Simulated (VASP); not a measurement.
Input of a VASP 6.6.1 run:

File INCAR:

```
SYSTEM = Tl
  PREC = Accurate
  ENCUT = 520
  EDIFF = 1E-7
  ISMEAR = 0
  SIGMA = 0.15
  LREAL = .False.
  LASPH = .True.
  NELM = 100
  ALGO = Fast
  ISIF = 2
  LWAVE = .False.
  LCHARG = .False.
  GGA = PS
  NBANDS = 20
```

File KPOINTS:

```
regular mesh
0
Gamma
  18 18 10
  0 0 0
```

The input POSCAR:

```
Tl
1.0
    3.4559983565      0.0000000000      0.0000000000
   -1.7279991783      2.9929823722      0.0000000000
    0.0000000000      0.0000000000      5.8150625000
Tl
2
Direct
    0.3333333333      0.6666666667      0.2500000000
    0.6666666667      0.3333333333      0.7500000000
```

Potentials or basis: VASP PAW PBE potentials, release 64 (Tl_d).

Launch:

```console
$ cat potpaw_PBE.64/Tl_d/POTCAR > POTCAR
$ mpirun -np 1 vasp_std > vasp.out
```

Task: Predict the pressure.

Result: -1.7 GPa.

Task: Predict the band gap on the k mesh.

Result: Zero (bands 13 and 14 overlap by 4.98 eV).

Stress tensor (GPa, compression positive):
```
-1.25  0.00  0.00
 0.00 -1.25  0.00
 0.00  0.00 -2.61
```

Caveat: the cell differs from its parent crystal (strain +0.0525 x Voigt [0, 0, 1, 0, 0, 0]); the PAW data sets were made with another functional, which shifts forces and pressure a little; spin-orbit coupling is left out, which moves the levels of the heavy elements.

The PBEsol single point behind this (2 atoms in its input) needed 5.4 min (wall time) on one MPI rank of Intel Xeon 8481C. The host was shared with other jobs, which can slow a run.
